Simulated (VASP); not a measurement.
Here is a VASP 6.6.1 calculation.

The input INCAR:

```
  ALGO = Normal
  EDIFF = 1E-6
  ENCUT = 400
  GGA = CA
  GGA_COMPAT = F
  ISIF = 2
  ISMEAR = -1
  LASPH = T
  LCHARG = F
  LREAL = F
  LWAVE = F
  NBANDS = 43
  NELM = 120
  NELMDL = -8
  PREC = Accurate
  SIGMA = 0.1
```

KPOINTS

```
k-points
0
Gamma
  2 3 1
```

File POSCAR:

```
Al16HCl
1.0
    8.1000000000      0.0000000000      0.0000000000
    0.0000000000      5.7275650000      0.0000000000
    0.0000000000      0.0000000000     18.2956740000
Al Cl H
16 1 1
Direct
    0.2500000000      0.2500015277      0.0546577295
    0.7500000000      0.2500015277      0.0546577295
    0.2500000000      0.7500045831      0.0546577295
    0.7500000000      0.7500045831      0.0546577295
    0.0047037037     -0.0010301062      0.1103484900
    0.4969259259      0.0000000000      0.1097800496
    0.0008518519      0.4988681927      0.1141690653
    0.4985679012      0.5000903525      0.1072493968
    0.2494938272      0.2463175887      0.1985168734
    0.7529259259      0.2482730445      0.2023757091
    0.2512098765      0.7485205318      0.1994569864
    0.7515061728      0.7514537155      0.2026052716
    0.0018765432     -0.0000349189      0.2506822105
    0.5008641975     -0.0020252935      0.2492665753
   -0.0011481481      0.5002300279      0.2579680858
    0.5180493827      0.4946430115      0.2378485756
    0.4010493827      0.5082613641      0.3397852410
   -0.1957283951      0.4184849932      0.3134402154
```

Potentials or basis: VASP PAW LDA potentials, release 64 (Al, Cl, H).

Launch:

```bash
$ cat potpaw_LDA.64/Al/POTCAR potpaw_LDA.64/Cl/POTCAR potpaw_LDA.64/H/POTCAR > POTCAR
$ mpirun -np 1 vasp_std > vasp.out
```

(1) Predict the largest force.

(2) What does it give for the band gap on the k mesh?

Answers

(1) 1.656 eV/Å.

(2) zero (bands 28 and 29 overlap by 0.38 eV).

Caveat: the k points lie up to 0.39 Å⁻¹ apart; there is no dipole correction, which matters where the two faces differ.

Run time: the LDA single point behind this (18 atoms in its input) took 3.5 min of wall time on one MPI rank of Intel Xeon 8481C. The host was shared with other jobs.
